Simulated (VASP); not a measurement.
GaN, 2 atoms in the cell. The cell holds a slab with vacuum, 2 atoms: a = 3.028 Å, b = 3.028 Å, c = 28.000 Å, α = 90.00°, β = 90.00°, γ = 120.00°. 

```yaml
Program: VASP 6.6.1
Task: single point
Functional: PBE
Dispersion: D3(BJ)
Potentials_or_basis: VASP PAW PBE potentials, release 64 (Ga_d, N)
Cutoff: 520 eV
k_mesh: 12 × 12 × 1
Occupations: gaussian, width 0.02 eV
Spin: no spin polarisation
Dipole_correction: yes
Further_INCAR_settings: ALGO = Normal; EDIFF = 1e-06; NBANDS = 16; NELMDL = -8
```

Potentials or basis: VASP PAW PBE potentials, release 64 (Ga_d, N).

Run with:

```sh
$ cat potpaw_PBE.64/Ga_d/POTCAR potpaw_PBE.64/N/POTCAR > POTCAR
$ mpirun -np 1 vasp_std > vasp.out
```

Hardware: 1 thread of Intel Xeon 8481C (shared host).

**Question.** Estimate the wall time of this run.

**Answer.** Run time: 70 s on 1 thread of Intel Xeon 8481C, on a shared host, peak memory 0.36 GiB. Counts: scf iterations 26, k points 19.
